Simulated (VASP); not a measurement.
A run of VASP 6.6.1 is set up as follows.

File INCAR:

```
SYSTEM = Si16H7C
  ALGO = Normal
  EDIFF = 1E-7
  ENCUT = 520
  GGA = PS
  ISIF = 2
  ISMEAR = -1
  ISPIN = 2
  LASPH = .True.
  LCHARG = .False.
  LORBIT = 11
  LREAL = Auto
  LWAVE = .False.
  MAGMOM = 0 0 0 0 0 0 0 0 0 0 0 0 0 0 0 0 0 0 0 0 0 0 0 1
  NBANDS = 60
  NELM = 150
  PREC = Accurate
  SIGMA = 0.02
```

File KPOINTS:

```
k-points
0
Gamma
  2 2 1
  0 0 0
```

Contents of POSCAR:

```
Si16H7C
1.0
    7.6791800000      0.0000000000      0.0000000000
    3.8395900000      6.6503650000      0.0000000000
    0.0000000000      0.0000000000     19.8687650000
H Si C
7 16 1
Direct
    0.1666667000      0.1666667000      0.0503303000
    0.6666667000      0.1666667000      0.0503303000
    0.1666667000      0.6666667000      0.0503303000
    0.6666667000      0.6666667000      0.0503303000
    0.4950947701      0.0099469706      0.3957373898
   -0.0855115494      0.5792318967      0.4087269554
    0.5059242487      0.5804062313      0.4091553124
    0.1666667000      0.1666667000      0.1258256000
    0.6666667000      0.1666667000      0.1258256000
    0.1666667000      0.6666667000      0.1258256000
    0.6666667000      0.6666667000      0.1258256000
   -0.1689100050      0.3379747330      0.1688121253
    0.3343439449      0.3310998477      0.1583483132
   -0.1676218949      0.8331906530      0.1638194055
    0.3344137701      0.8333048856      0.1638448728
   -0.1862787684      0.3730226383      0.2893453946
    0.3577209691      0.2830479618      0.2723795093
   -0.1639287216      0.8569728914      0.2809444510
    0.3076910610      0.8565824648      0.2809984514
   -0.0178264238      0.0364614536      0.3223886465
    0.5123158557     -0.0240224219      0.3210337512
   -0.0069638120      0.5511072809      0.3377218240
    0.4567190504      0.5512015578      0.3380897685
    0.2569850502      0.4870892408      0.3297926246
```

Potentials or basis: VASP PAW PBE potentials, release 64 (H, Si, C).

Launch:

```bash
$ cat potpaw_PBE.64/H/POTCAR potpaw_PBE.64/Si/POTCAR potpaw_PBE.64/C/POTCAR > POTCAR
$ mpirun -np 1 vasp_std > vasp.out
```

Estimate the largest force.

0.625 eV/Å.

What does it give for the net moment?

0.98 μB per cell.

What does it give for the band gap on the k mesh?

Zero (filled and empty bands overlap).

Estimate the site moments.

H +0.00, -0.00 (each value once); Si -0.00, +0.01, +0.02, -0.01, +0.16, +0.00 (each value once); C +0.08 μB.

Forces on the atoms (eV/Å):
```
H   -0.152  0.028 -0.147
H    0.148  0.033 -0.147
H    0.001 -0.027 -0.109
H    0.002  0.031 -0.180
H    0.001  0.004  0.011
H   -0.005 -0.004  0.016
H    0.007 -0.007  0.009
Si  -0.595 -0.148  0.116
Si   0.594 -0.148  0.130
Si   0.004  0.358  0.205
Si  -0.003 -0.116  0.080
Si  -0.010  0.000  0.003
Si   0.001  0.006  0.006
Si   0.005  0.005  0.003
Si  -0.005 -0.013  0.005
Si   0.007  0.013  0.005
Si   0.009 -0.029 -0.029
Si  -0.001 -0.001  0.002
Si   0.005  0.002  0.001
Si  -0.001 -0.006  0.026
Si  -0.005 -0.012 -0.006
Si  -0.029  0.002  0.003
Si   0.021 -0.005 -0.018
C    0.002  0.034  0.016
```

Caveat: the k points lie up to 0.47 Å⁻¹ apart; there is no dipole correction, which matters where the two faces differ; the PAW data sets were made with another functional, which shifts forces and pressure a little.

Run time: the PBEsol single point behind this (24 atoms in its input) took 29 min of wall time on one MPI rank of Intel Xeon Platinum 8259CL (Skylake/Cascade Lake). The host was shared with other jobs, which can slow a run.
